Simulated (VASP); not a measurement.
Here is a VASP 6.6.1 calculation.

Contents of INCAR:

```
PREC = Accurate
ENCUT = 520
EDIFF = 1E-6
ISMEAR = 0
SIGMA = 0.1
LREAL = F
LASPH = T
NELM = 80
ALGO = Normal
ISIF = 2
LWAVE = F
LCHARG = F
GGA = PE
NBANDS = 39
```

Contents of KPOINTS:

```
regular mesh
0
Gamma
  12 12 6
```

POSCAR

```
ScGaSe
1.0
    5.0397119825      0.0000000000      0.0000000000
   -2.5198559913      4.3645186046      0.0000000000
    0.0000000000      0.0000000000      5.3982883239
Sc Ga Se
2 2 2
Direct
    0.6666666667      0.3333333333      0.2500000000
    0.3333333333      0.6666666667      0.7500000000
    0.0000000000      0.0000000000      0.5000000000
    0.0000000000      0.0000000000      0.0000000000
    0.3333333333      0.6666666667      0.2500000000
    0.6666666667      0.3333333333      0.7500000000
```

Potentials or basis: VASP PAW PBE potentials, release 64 (Sc_sv, Ga_d, Se).

Run with:

```bash
$ cat potpaw_PBE.64/Sc_sv/POTCAR potpaw_PBE.64/Ga_d/POTCAR potpaw_PBE.64/Se/POTCAR > POTCAR
$ mpirun -np 1 vasp_std > vasp.out
```

**Question.** Predict the band gap on the k mesh.

**Answer.** Zero (bands 30 and 31 overlap by 1.50 eV).

**Question.** Estimate the pressure.

**Answer.** 0.2 GPa.

Stress tensor (GPa, compression positive):
```
0.12 0.00 0.00
0.00 0.12 0.00
0.00 0.00 0.26
```

Timing: the PBE single point behind this (6 atoms in its input) took 4.2 min of wall time on one MPI rank of AMD EPYC 9R45 (Zen 5). The host was shared with other jobs, which can slow a run.
